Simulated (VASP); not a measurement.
A run of VASP 6.6.1 is set up as follows.

INCAR

```
PREC     = Accurate       # precision mode
ENCUT    = 520            # plane-wave cutoff, eV
EDIFF    = 1E-6           # SCF threshold, eV
ISMEAR   = -1             # smearing method
SIGMA    = 0.04           # smearing width, eV
LREAL    = False          # projectors in reciprocal space
LASPH    = True           # aspherical terms in the spheres
NELM     = 100            # most SCF steps
ALGO     = Normal         # electronic algorithm
ISIF     = 2              # what is computed and relaxed
LWAVE    = False          # write WAVECAR
LCHARG   = False          # write CHGCAR
GGA      = PE             # functional
NBANDS   = 16             # bands
```

File KPOINTS:

```
regular mesh
0
Gamma
  4 4 4
```

POSCAR

```
Se
1.0
    4.3662000000      0.0000000000      0.0000000000
   -2.1831000000      3.7812401180      0.0000000000
    0.0000000000      0.0000000000      4.9536000000
Se
3
Direct
    0.7746000000      0.7746000000      0.0000000000
    0.0000000000      0.2254000000      0.6666666667
    0.2254000000      0.0000000000      0.3333333333
```

Potentials or basis: VASP PAW PBE potentials, release 64 (Se).

Command:

```console
$ cat potpaw_PBE.64/Se/POTCAR > POTCAR
$ mpirun -np 1 vasp_std > vasp.out
```

**Question.** What does it give for the band gap on the k mesh?

**Answer.** 1.20 eV (least direct gap 1.63 eV).

**Question.** Predict the largest force.

**Answer.** 0.435 eV/Å.

**Question.** Estimate the pressure.

**Answer.** 2.9 GPa.

Forces on the atoms (eV/Å):
```
Se  -0.217 -0.376  0.000
Se  -0.217  0.376  0.000
Se   0.435  0.000  0.000
```

A k mesh can miss the band edges.

Cost: the PBE single point behind this (3 atoms in its input) took 13 s of wall time on one MPI rank of Intel Xeon Platinum 8259CL (Skylake/Cascade Lake). The host was shared with other jobs.
